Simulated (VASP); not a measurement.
Input of a VASP 6.6.1 run:

File INCAR:

```
ALGO     = Normal         # electronic algorithm
EDIFF    = 1E-6           # SCF threshold, eV
ENCUT    = 520            # plane-wave cutoff, eV
GGA      = RP             # functional
ISIF     = 2              # what is computed and relaxed
ISMEAR   = -1             # smearing method
LASPH    = True           # aspherical terms in the spheres
LCHARG   = False          # write CHGCAR
LREAL    = False          # projectors in reciprocal space
LWAVE    = False          # write WAVECAR
NBANDS   = 12             # bands
NELM     = 80             # most SCF steps
PREC     = Accurate       # precision mode
SIGMA    = 0.1            # smearing width, eV
```

File KPOINTS:

```
k-points
0
Gamma
  17 17 17
```

POSCAR

```
Mn
1.0
    0.0000000000      1.8096750782      1.8096750782
    1.8096750782      0.0000000000      1.8096750782
    1.8096750782      1.8096750782      0.0000000000
Mn
1
Direct
    0.0000000000      0.0000000000      0.0000000000
```

Potentials or basis: VASP PAW PBE potentials, release 64 (Mn_pv).

Run with:

```console
$ cat potpaw_PBE.64/Mn_pv/POTCAR > POTCAR
$ mpirun -np 1 vasp_std > vasp.out
```

Problem. What does it give for the pressure?

Solution. -16.8 GPa.

Caveat: the PAW data sets were made with another functional, which shifts forces and pressure a little; the run has no spin polarisation. Spin polarisation is off, so any magnetic state and its effect on volume and gap are missing.

Run time: the RPBE single point behind this needed 16 s of wall time on one MPI rank of AMD EPYC 7R13 (Zen 3). The host was shared with other jobs.
